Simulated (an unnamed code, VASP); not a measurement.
One calculation of AgW, two programs

```
Ag W
1.0
     4.64038    0.00000    0.00000
     0.00000    2.73409    0.00000
     0.00000    0.00000    5.24826
Ag W
2 2
Cartesian
  3.4803 0.0000 3.3468
  1.1601 0.0000 1.9014
  3.4803 1.3670 0.6894
  1.1601 1.3670 4.5589
```

Alike in both runs: functional PBE; k mesh 10 × 16 × 10; occupations gaussian, width 0.1 eV; no spin polarisation.

The unnamed code relaxed the structure, and its values are those at the end. VASP's run is a single point on that final structure, the one shown.

|  | VASP | unnamed code |
| --- | --- | --- |
| version | VASP 6.6.1 | unnamed code |
| potentials or method | VASP PAW PBE potentials, release 64 (Ag, W_sv) | scalar-relativistic, plane waves, PAW |
| plane-wave cutoff (eV) | 520 | 420 |
| valence electrons in the cell | 50 | 66 |

|  | VASP | unnamed code | unnamed code less VASP |
| --- | --- | --- | --- |
| gap on the k mesh at the Fermi level (eV) | none | none | - |
| pressure (GPa) | 0.1 | 0.0 | -0.07 |
| rms of the force components (eV/Å) | 0.007 | 0.000 | -0.0060 |

A gap of «none» marks a metal or a gap that the smearing closes. VASP's potentials hold 50 valence electrons a cell and the unnamed code's 66, so a difference there can come from the potentials and not from the codes.

Neither program's run includes spin-orbit coupling.

Run times:

|  | unnamed code | VASP |
| --- | --- | --- |
| wall time | 167 s | not given |
| run on | 1 thread | 1 core |
| processor | Intel Xeon Platinum 8488C (Sapphire Rapids) | Intel Xeon Platinum 8559C (Emerald Rapids) |
| launch command | `dft run input.yaml --threads 1 --pin off --max-ram 2560MiB --backend cpu --events-out ev --progress --plain --runs-dir out` | `mpirun -np 1 vasp_std > vasp.out` |

Each run was timed once on a shared host, so it is rough. The unnamed code's time covers its whole relaxation, of 5 steps. The unnamed code was a development build.
